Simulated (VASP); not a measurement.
# Ga16CuN16 (a cell with a defect) in VASP: a series of runs, part 2 of 2

VASP 6.6.1. Earlier steps stand in the parts before.

### Step 3. Single point, PBE, collinear spin

Input file INCAR:

```
SYSTEM = Ga16CuN16
  PREC = Accurate
  ENCUT = 520
  EDIFF = 1E-6
  ISMEAR = -1
  SIGMA = 0.01
  LREAL = Auto
  LASPH = .TRUE.
  NELM = 150
  ALGO = Normal
  ISIF = 2
  LWAVE = .FALSE.
  LCHARG = .FALSE.
  ISPIN = 2
  MAGMOM = 0 0 0 0 0 0 0 0.02 0 0 0 0 0.01 0 0 0.08 0 0 0.06 0.02 0 0.07 0.14 0 0 0.03 0.08 0 0.01 0.07 -0.01 0 0
  LORBIT = 11
  NUPDOWN = 1.0
  LMAXMIX = 4
  GGA = PE
  NBANDS = 176
```

Input file KPOINTS:

```
Automatic mesh
0
Gamma
  1 1 1
  0.25 0.25 0.25
```

Input file POSCAR:

```
Ga16CuN16
1.0
    6.4372426900      0.0000000000      0.0000000000
   -3.2186213500      5.5748157000      0.0000000000
    0.0000000000      0.0000000000     10.4870679900
Ga N Cu
16 16 1
Direct
    0.3354677560      0.1655591951      0.2509255211
    0.1710286214      0.3352300956      0.5004533207
    0.3372218340      0.1644945859      0.7483426261
    0.1854044176      0.3494214167      1.0039871020
    0.3293724199      0.6640427593      0.2599547369
    0.1698105079      0.8364834375      0.5007961239
    0.3469393724      0.6679856699      0.7466088718
    0.1779137592      0.8251377709      1.0053933101
    0.8382839547      0.1731074267      0.2554790340
    0.6662493327      0.3341236913      0.4969799953
    0.8422022138      0.1729364793      0.7398887856
    0.6635070833      0.3312387529      1.0043355312
    0.8345703787      0.6680891711      0.2536540244
    0.6712207670      0.8360579526      0.4988704188
    0.8422222693      0.6527466011      0.7426843239
    0.5975185091      0.8913175372      1.0348397674
    0.3341506532      0.1672184428      0.4381372376
    0.1699653197      0.3364412567      0.1913866680
    0.3352443640      0.1679860018      0.9362327020
    0.1767985204      0.3356701101      0.6857539216
    0.3352068955      0.6680046840      0.4439043405
    0.1639567319      0.8306274591      0.1946061570
    0.3393620636      0.6607770011      0.9314856173
    0.1771646493      0.8329339031      0.6866366278
    0.8384660273      0.1712047629      0.4415553522
    0.6699104116      0.3397050417      0.1941434920
    0.8614857184      0.2034366804      0.9288512298
    0.6651985324      0.3258766025      0.6829136616
    0.8373192494      0.6681672006      0.4413009436
    0.6653888467      0.8335766149      0.2062402000
    0.8569673048      0.6376250250      0.9301809628
    0.6782755382      0.8329591954      0.6859837284
   -0.0960783199     -0.0617094840     -0.0807661399
```

Potentials or basis: VASP PAW PBE potentials, release 64 (Ga_d, N, Cu).

On the command line:

```
$ cat potpaw_PBE.64/Ga_d/POTCAR potpaw_PBE.64/N/POTCAR potpaw_PBE.64/Cu/POTCAR > POTCAR
$ mpirun -np 1 vasp_std > vasp.out
```

Run time: 38 min. Hardware: 1 thread of Intel Xeon Platinum 8259CL at 2.50GHz (Skylake/Cascade Lake), shared host; peak memory 0.9 GiB.

Results (log left out):

```
Free energy                                           : -195.7669 eV
Pressure                                              : 7.4 GPa
Largest force                                         : 0.355 eV/Å
Net moment                                            : 1.00 μB per cell
Site moments                                          : Ga -0.00, +0.00, +0.01, +0.02, +0.03, +0.23 (each value once); N +0.00, +0.05, +0.01, +0.03, +0.09, +0.04, +0.06, -0.01 (each value once); Cu +0.00 μB
Valence electrons inside the program's atomic spheres : Ga 11.82, 11.87, 11.83, 11.88, 11.85, 11.84, 11.86, 11.93 (each value once); N 3.73, 3.71, 3.74, 3.72, 3.75 (each value once); Cu 10.40
```

Forces in eV/Å, atoms in the order of the input:
```
Ga  -0.055  0.039 -0.031
Ga   0.077 -0.030  0.022
Ga  -0.044  0.042 -0.023
Ga   0.050  0.072  0.001
Ga  -0.059  0.046 -0.017
Ga   0.033 -0.036 -0.004
Ga  -0.067  0.005  0.026
Ga   0.011 -0.022 -0.007
Ga  -0.058  0.034 -0.004
Ga   0.047 -0.005  0.001
Ga  -0.061  0.085  0.003
Ga   0.040  0.036 -0.024
Ga  -0.062  0.050  0.009
Ga   0.087 -0.047  0.008
Ga  -0.032 -0.008 -0.022
Ga   0.025 -0.071  0.081
N    0.003  0.004 -0.050
N    0.028 -0.036 -0.021
N   -0.049 -0.065 -0.024
N    0.019 -0.020 -0.034
N   -0.008 -0.005 -0.030
N    0.070 -0.033 -0.049
N   -0.035  0.000  0.092
N   -0.001 -0.010  0.003
N   -0.008 -0.015 -0.026
N    0.050 -0.064 -0.020
N   -0.124  0.203 -0.025
N    0.001  0.024 -0.007
N   -0.026  0.018 -0.006
N    0.054 -0.009  0.137
N    0.272 -0.223  0.045
N    0.011 -0.030  0.018
Cu  -0.191  0.072 -0.019
```

Stress tensor (GPa, compression positive):
```
 6.88 -0.40 -0.82
-0.40  5.76  0.23
-0.82  0.23  9.46
```

Caveat: the k points lie up to 0.56 Å⁻¹ apart; the total moment is fixed, so each spin has its own Fermi level and the state may be an excited one.

### Step 4. Single point, PBE, collinear spin

Input file INCAR:

```
PREC = Accurate ; ENCUT = 520
EDIFF = 1E-6 ; ISMEAR = -1
SIGMA = 0.01 ; LREAL = Auto
LASPH = True ; NELM = 150
ALGO = Normal ; ISIF = 2
LWAVE = False ; LCHARG = True
ISPIN = 2 ; MAGMOM = 0 0 0 0 0 0 0 0.02 0 0 0 0 0.01 0 0 0.08 0 0 0.06 0.02 0 0.07 0.14 0 0 0.03 0.08 0 0.01 0.07 -0.01 0 0
LORBIT = 11 ; NUPDOWN = 1.0
LMAXMIX = 4 ; GGA = PE
LELF = True ; LVHAR = True
NBANDS = 176
```

KPOINTS is that of step 3.

Input file POSCAR:

```
Ga16CuN16
1.0
    6.4372426900      0.0000000000      0.0000000000
   -3.2186213500      5.5748157000      0.0000000000
    0.0000000000      0.0000000000     10.4870679900
Ga N Cu
16 16 1
Direct
    0.3397396034      0.1656865535      0.2512515417
    0.1679810168      0.3332689545      0.4969986849
    0.3405682866      0.1697934158      0.7461542166
    0.1713731820      0.3339627891      0.9932348117
    0.3313988996      0.6651488048      0.2520267822
    0.1689350932      0.8371507241      0.4997347214
    0.3369903566      0.6619463671      0.7335972273
    0.1955891894      0.8325645635      0.9877414745
    0.8321642694      0.1705010625      0.2545100311
    0.6671727581      0.3349337629      0.5034350883
    0.8389327593      0.1698990695      0.7441150384
    0.6752844144      0.3514422907      0.9984722145
    0.8280762394      0.6514527467      0.2628404815
    0.6688623594      0.8366443397      0.4977127072
    0.8402481072      0.6729635923      0.7510913448
    0.6104489988      0.8669020215      0.9968390603
    0.3372647850      0.1693819223      0.4382386959
    0.1684717989      0.3322735853      0.1872831378
    0.3452160772      0.1756859873      0.9331879043
    0.1687965472      0.3280517417      0.6819417979
    0.3333335441      0.6673965921      0.4401952008
    0.1620873236      0.8290010376      0.1956993129
    0.3214870215      0.6418235494      0.9165153701
    0.1726036376      0.8370389715      0.6863634342
    0.8348922139      0.1713323007      0.4402639522
    0.6686632549      0.3343834308      0.1890897439
    0.8419799561      0.1870693232      0.9291349126
    0.6731975235      0.3390973086      0.6885464085
    0.8347125929      0.6658790532      0.4456150188
    0.6658336550      0.8298912913      0.2047191839
    0.8454789513      0.6808372158      0.9383176508
    0.6737180546      0.8369430042      0.6847265610
   -0.0522641502     -0.0665297330      0.0869892329
```

On the command line:

```
$ cat potpaw_PBE.64/Ga_d/POTCAR potpaw_PBE.64/N/POTCAR potpaw_PBE.64/Cu/POTCAR > POTCAR
$ mpirun -np 1 vasp_std > vasp.out
```

Run time: 34 min. Hardware: 1 thread of Intel Xeon Platinum 8488C (Sapphire Rapids), shared host; peak memory 0.88 GiB.

The run converged. Its results:

```yaml
Free_energy: -195.2420 eV
Pressure: 6.6 GPa
Largest_force: 0.401 eV/Å
Net_moment: 1.00 μB per cell
Site_moments: Ga -0.00, +0.00, +0.01, +0.05, +0.03, +0.16 (each value once); N +0.00, +0.01, +0.05, +0.12, +0.07, +0.08, -0.00 (each value once); Cu +0.00 μB
Valence_electrons_inside_the_program's_atomic_spheres: Ga 11.83, 11.87, 11.84, 11.89, 11.86, 11.85, 11.80, 11.90 (each value once); N 3.73, 3.69, 3.72, 3.74, 3.70, 3.78, 3.75, 3.71, 3.67 (each value once); Cu 10.25
```

Forces in eV/Å, atoms in the order of the input:
```
Ga  -0.028  0.063  0.019
Ga   0.050 -0.034 -0.010
Ga  -0.061  0.045 -0.008
Ga   0.005 -0.016 -0.069
Ga   0.003  0.034 -0.034
Ga   0.062 -0.026  0.016
Ga  -0.094  0.019 -0.008
Ga   0.112  0.019 -0.101
Ga  -0.085 -0.001 -0.018
Ga   0.053 -0.034  0.020
Ga  -0.041  0.069 -0.031
Ga   0.077  0.006 -0.035
Ga  -0.075 -0.042  0.064
Ga   0.046 -0.027 -0.012
Ga  -0.055  0.063  0.037
Ga   0.199 -0.154 -0.176
N   -0.002 -0.010 -0.029
N   -0.038 -0.067 -0.045
N   -0.023  0.018 -0.109
N    0.057  0.004 -0.045
N   -0.001 -0.003 -0.024
N    0.036 -0.017 -0.079
N   -0.052  0.000  0.058
N   -0.020 -0.011 -0.041
N   -0.011  0.005 -0.005
N    0.026 -0.048 -0.033
N   -0.094  0.058  0.079
N   -0.032  0.005 -0.025
N   -0.016  0.032  0.006
N   -0.015 -0.008  0.253
N   -0.111  0.048 -0.004
N   -0.029  0.002  0.020
Cu   0.155  0.009  0.370
```

Stress tensor (GPa, compression positive):
```
 5.66  0.08 -0.05
 0.08  4.19 -0.65
-0.05 -0.65  9.87
```

Caveat: the k points lie up to 0.56 Å⁻¹ apart; the total moment is fixed, so each spin has its own Fermi level and the state may be an excited one.

### Step 5. Summary

| cell | pressure (GPa) | moment (μB) | largest force (eV/Å) |
| --- | --- | --- | --- |
| as given, atomic positions A | 7.3 | 1.00 | 0.16 |
| as given, atomic positions B | 7.4 | 1.00 | 0.35 |
| as given, atomic positions C | 6.6 | 1.00 | 0.40 |

Alike in all rows: task single point; level PBE; potentials or basis VASP PAW PBE potentials, release 64 (Ga_d, N, Cu); spin collinear; fixed moment (μB) 1.0; k mesh 1 × 1 × 1, shifted; cutoff (eV) 520; smearing fermi-dirac 0.01 eV.

Caveats: all runs use coarse meshes; the total moment is fixed, so each spin has its own Fermi level and the state may be an excited one.

Absolute energies hang on the potentials; compare differences alone.
